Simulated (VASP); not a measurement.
# GdN (Pm-3m) in VASP: relaxation of cell and atoms with PBE

Aim: the relaxation of cell and atoms of GdN with PBE.

All numbers are computed with VASP 6.6.1; they aren't measurements. Logs are shortened: lines on timing, memory, paths and dates and some standing lists are left out, and cuts for length are marked.

### Step 1. The cell of the first run

Symmetry: Pm-3m, No. 221, cubic system. The conventional cell has a = 3.377 Å, b = 3.377 Å, c = 3.377 Å, α = 90.00°, β = 90.00°, γ = 90.00°. Within 3.9 Å of Gd (site symmetry m-3m) lie 8 N at 2.92 Å and 6 Gd at 3.38 Å. N (site symmetry m-3m) has 8 Gd at 2.92 Å and 6 N at 3.38 Å within 3.9 Å.

The cell was generated, and may not be a known phase.

### Step 2. Relaxation of cell and atoms, PBE, collinear spin, ferromagnetic start

INCAR

```
SYSTEM = GdN
ALGO = All ; EDIFF = 1E-7
EDIFFG = -0.04 ; ENCUT = 800
GGA = PE ; GGA_COMPAT = .False.
IBRION = 2 ; ISEARCH = 1
ISIF = 3 ; ISMEAR = 0
ISPIN = 2 ; KPAR = 4
LASPH = .True. ; LCHARG = .False.
LMAXMIX = 6 ; LORBIT = 11
LREAL = .False. ; LWAVE = .False.
MAGMOM = 7 0 ; NELM = 300
NELMIN = 4 ; NSW = 90
PREC = Accurate ; SIGMA = 0.1
```

KPOINTS

```
k-points
0
Gamma
  6 6 6
  0 0 0
```

POSCAR

```
GdN
1.0
    3.3767034300      0.0000000000      0.0000000000
    0.0000000000      3.3767034300      0.0000000000
    0.0000000000      0.0000000000      3.3767034300
Gd N
1 1
Direct
    0.5000000000      0.5000000000      0.5000000000
    0.0000000000      0.0000000000      0.0000000000
```

Potentials or basis: VASP PAW PBE potentials, release 64 (Gd, N).

On the command line:

```
> cat potpaw_PBE.64/Gd/POTCAR potpaw_PBE.64/N/POTCAR > POTCAR
> mpirun -np 4 vasp_std > vasp.out
```

OUTCAR:

```text
SYSTEM = GdN
   EDIFF = 1E-7
   EDIFFG = -0.04
   ENCUT = 800
   GGA = PE
   IBRION = 2
   ISIF = 3
   ISMEAR = 0
   ISPIN = 2
   LASPH = .True.
   LORBIT = 11
   LREAL = .False.
   NELM = 300
   NELMIN = 4
   NSW = 90
   PREC = Accurate

 ion  position               nearest neighbor table
   1  0.500  0.500  0.500-
   2  0.000  0.000  0.000-

  LATTYP: Found a simple cubic cell.
 ALAT       =     3.3767034300

  Lattice vectors:

 A1 = (   3.3767034300,   0.0000000000,   0.0000000000)
 A2 = (   0.0000000000,   3.3767034300,   0.0000000000)
 A3 = (   0.0000000000,   0.0000000000,   3.3767034300)

Analysis of symmetry for initial positions (statically):
=====================================================================
 Subroutine PRICEL returns:
 Original cell was already a primitive cell.

 Routine SETGRP: Setting up the symmetry group for a
 simple cubic supercell.

 Subroutine GETGRP returns: Found 48 space group operations
 (whereof 48 operations were pure point group operations)
 out of a pool of 48 trial point group operations.

The static configuration has the point symmetry O_h .

Analysis of symmetry for dynamics (positions and initial velocities):
=====================================================================
 Subroutine PRICEL returns:
 Original cell was already a primitive cell.

 Routine SETGRP: Setting up the symmetry group for a
 simple cubic supercell.

 Subroutine GETGRP returns: Found 48 space group operations
 (whereof 48 operations were pure point group operations)
 out of a pool of 48 trial point group operations.

The dynamic configuration has the point symmetry O_h .

Analysis of structural, dynamic, and magnetic symmetry:
=====================================================================
 Subroutine PRICEL returns:
 Original cell was already a primitive cell.

 Routine SETGRP: Setting up the symmetry group for a
 simple cubic supercell.

 Subroutine GETGRP returns: Found 48 space group operations
 (whereof 48 operations were pure point group operations)
 out of a pool of 48 trial point group operations.

The overall configuration has the point symmetry O_h .

 Subroutine INISYM returns: Found 48 space group operations
 (whereof 48 operations are pure point group operations),
 and found     1 'primitive' translations

----------------------------------------------------------------------------------------

                                     Primitive cell
[... 101 lines left out ...]
   ISMEAR =     0;   SIGMA  =   0.10  broadening in eV -4-tet -1-fermi 0-gaus
   EFERMI_NEDOS =   21; number of points for ismear=-14 and -15
   IALGO  =     58    algorithm
   IMIX   =      4    mixing-type and parameters
     AMIX     =   0.40;   BMIX     =  1.00
     AMIX_MAG =   1.60;   BMIX_MAG =  1.00
  volume/ion in A,a.u.               =      19.25       129.91
  Fermi-wavevector in a.u.,A,eV,Ry     =   1.378768  2.605494 25.864691  1.901001
  Thomas-Fermi vector in A             =   2.503799
   LORBIT       =     11    0 simple, 1 ext, 2 COOP (PROOUT), +10 PAW based schemes
   GGA     = PE    functional components
   LHFCALC =     F    Hartree Fock is set to
   AEXX    =    0.0000 exact exchange contribution
   IVDW    =     0    specifies the selected vdW correction
   LEPSILON=     F    determine dielectric tensor
   LRPA    =     F    only Hartree local field effects (RPA)
 conjugate gradient relaxation of ions
 spin polarized calculation
 Gauss-broadening in eV      SIGMA  =   0.10
  energy-cutoff  :      800.00
  volume of cell :       38.50
 maximum number of plane-waves:      2008
 NGX is ok and might be reduce to    32

--------------------------------------- Ionic step        1  -------------------------------------------

 number of electron      22.9999996 magnetization       6.9999995

 Free energy of the ion-electron system (eV)
  ---------------------------------------------------
  ext. energy  EPLUGINS =         0.00000000
  ---------------------------------------------------
  free energy    TOTEN  =       -20.59652293 eV

  energy without entropy =      -20.59364099  energy(sigma->0) =      -20.59508196

------------------------ aborting loop because EDIFF is reached ----------------------------------------

  FORCE on cell =-STRESS in cart. coord.  units (eV):
  Direction    XX          YY          ZZ          XY          YZ          ZX
  --------------------------------------------------------------------------------------
  -------------------------------------------------------------------------------------
  Total       -5.4559353     -5.4559353     -5.4559353      0.0000000      0.0000000     -0.0000000
  in kB     -227.0392977   -227.0392977   -227.0392977      0.0000000      0.0000000     -0.0000000
  external PRESSURE =    -227.0392977 kB  Pullay stress =       0.0000000 kB
[... 63 lines left out ...]
 number of electron      22.9999997 magnetization       0.3120048

 number of electron      22.9999998 magnetization      -6.9891252

 Free energy of the ion-electron system (eV)
  ---------------------------------------------------
  ext. energy  EPLUGINS =         0.00000000
  ---------------------------------------------------
  free energy    TOTEN  =       -21.59087105 eV

  energy without entropy =      -21.58777090  energy(sigma->0) =      -21.58932097

 E-fermi :   4.9863     XC(G=0): -12.2495

 val. band max:        4.9724642953   @ k =   0.0000   0.0000   0.0000
 cond. band min:       4.9986781778   @ k =   0.5000   0.3333   0.0000
 fundamental gap:      0.0262138825
 Fermi energy:         4.9863497936

 spin component 1

 k-point     1 :       0.0000    0.0000    0.0000
  band No.  band energies     occupation
      1     -36.5906      1.00000
      2     -14.0376      1.00000
      3     -14.0376      1.00000
      4     -14.0376      1.00000
      5      -8.4704      1.00000
      6       4.6678      1.00000
[... 416 lines left out ...]
      5      -6.6295      1.00000
      6       0.4423      1.00000
[... 11 lines left out ...]
     18      13.4875      0.00000
     19      16.9702      0.00000
 Fermi energy:         4.9863497936

 spin component 2

 k-point     1 :       0.0000    0.0000    0.0000
  band No.  band energies     occupation
      1     -39.6596      1.00000
      2     -16.2992      1.00000
      3     -16.2992      1.00000
      4     -16.2992      1.00000
      5      -8.5294      1.00000
      6       1.0684      1.00000
[... 458 lines left out ...]
  FREE ENERGIE OF THE ION-ELECTRON SYSTEM (eV)
  ---------------------------------------------------
  free  energy   TOTEN  =       -21.5908710509 eV

  energy  without entropy=      -21.5877702288  energy(sigma->0) =      -21.58932064

 reached required accuracy - stopping structural energy minimisation

 total charge

# of ion       s       p       d       f       tot
--------------------------------------------------
    1        2.037   5.631   0.553   7.064  15.285
    2        1.241   2.322   0.000   0.000   3.564
--------------------------------------------------
tot          3.279   7.953   0.553   7.064  18.849

 magnetization (x)

# of ion       s       p       d       f       tot
--------------------------------------------------
    1        0.001   0.073  -0.108  -6.744  -6.778
    2        0.000   0.044   0.000   0.000   0.045
--------------------------------------------------
tot          0.002   0.117  -0.108  -6.744  -6.734
```

OSZICAR:

```text
N       E                     dE             d eps       ncg     rms           ort
DAV:   1     0.152067615192E+03    0.15207E+03   -0.12536E+04   380   0.944E+03
DAV:   2     0.152021379048E+02   -0.13687E+03   -0.12263E+03   380   0.454E+02
DAV:   3    -0.171582596169E+02   -0.32360E+02   -0.30755E+02   380   0.184E+02
[... 248 lines left out ...]
CGA:  15     0.259192326840E+02   -0.26361E+02   -0.26972E+02   380   0.415E+02   0.137E+02
CGA:  16     0.111008624085E+02   -0.14818E+02   -0.14855E+02   380   0.246E+02   0.761E+01
CGA:  17     0.442866991649E+01   -0.66722E+01   -0.71490E+01   380   0.168E+02   0.478E+01
[... 145 lines left out ...]
CGA: 163    -0.215908709605E+02   -0.11941E-06   -0.11929E-06   380   0.208E-06  -0.154E-07
CGA: 164    -0.215908710509E+02   -0.90432E-07   -0.90392E-07   380   0.178E-06   0.458E-11
   3 F= -.21590871E+02 E0= -.21589321E+02  d E =-.994348E+00  mag=    -6.9891
```

Wall time 16 min (4 MPI ranks of Intel Xeon Platinum 8259CL at 2.50GHz (Skylake/Cascade Lake), shared host); peak memory 0.29 GiB.

What came out:

```yaml
Free_energy: -21.5909 eV
Relaxed_volume: 13.99 Å³/atom
Relaxed_cell: a = 3.036 Å, b = 3.036 Å, c = 3.036 Å, α = 90.00°, β = 90.00°, γ = 90.00°
Space_group_after_relaxing_to_0.1_Å: Pm-3m (No. 221)
Energy_gained_by_relaxing: 497.2 meV/atom
Ionic_steps: 3
Pressure_after_relaxing: -0.1 GPa
Band_gap_on_the_k_mesh: zero (filled and empty bands overlap)
Net_moment: -6.99 μB per cell
Site_moments: Gd -6.78; N +0.04 μB
Valence_electrons_inside_the_program's_atomic_spheres: Gd 15.29; N 3.56
```

Step by step:
```csv
step,energy change (eV),largest force (eV/Å),pressure (GPa),volume (Å³)
1,0.0000,0.0000,-22.70,38.50
2,-0.8505,0.0000,18.25,25.21
3,-0.9943,0.0000,-0.11,27.99
```

Final structure:
```
CELL_PARAMETERS angstrom
3.03614 0.00000 0.00000
0.00000 3.03614 0.00000
0.00000 0.00000 3.03614
ATOMIC_POSITIONS crystal
Gd 0.50000 0.50000 0.50000
N 0.00000 0.00000 0.00000
```

Levels at points of the mesh, in eV from the Fermi level:
Spin up:
```
           k point  band 4  band 5  band 6  band 7  band 8  band 9  band 10  band 11  band 12  band 13
(0.00, 0.00, 0.00)  -19.02  -13.46   -0.32   -0.32   -0.32   -0.01    -0.01     1.39     1.39     1.39
(0.50, 0.00, 0.00)  -18.79  -11.53   -4.53   -1.13   -1.13    1.06     1.21     1.23     1.44     1.44
(0.50, 0.50, 0.00)  -18.61  -12.60   -1.86   -1.86   -0.43    1.36     1.36     1.56     1.69     1.69
(0.50, 0.50, 0.50)  -20.29  -11.62   -4.54   -4.54   -4.54    1.39     1.39     1.39     1.66     1.69
```
Spin down:
| k point | band 12 | band 13 | band 14 | band 15 | band 16 | band 17 | band 18 | band 19 |
| --- | --- | --- | --- | --- | --- | --- | --- | --- |
| (0.00, 0.00, 0.00) | -3.68 | -0.96 | -0.96 | 0.34 | 0.34 | 0.34 | 4.34 | 7.35 |
| (0.50, 0.00, 0.00) | -3.68 | -3.68 | -1.26 | -1.26 | 0.12 | 6.19 | 7.52 | 7.54 |
| (0.50, 0.50, 0.00) | -3.67 | -1.61 | -1.61 | 0.49 | 0.67 | 2.93 | 4.21 | 4.21 |
| (0.50, 0.50, 0.50) | -3.73 | -3.73 | -3.73 | -3.60 | 7.85 | 7.85 | 7.85 | 11.46 |

Caveat: the volume moved by over 15 % at a fixed basis, so the end points are rough; spin-orbit coupling is left out, which moves the levels of the heavy elements; a cell with one magnetic atom can't hold antiferromagnetic order, which such compounds often take; semilocal functionals describe open f shells poorly, which spoils levels, moments and volumes. The state reached can hang on the start; a lower one may exist.

The gap in the log of VASP goes by the Fermi energy; the results here count the filled bands.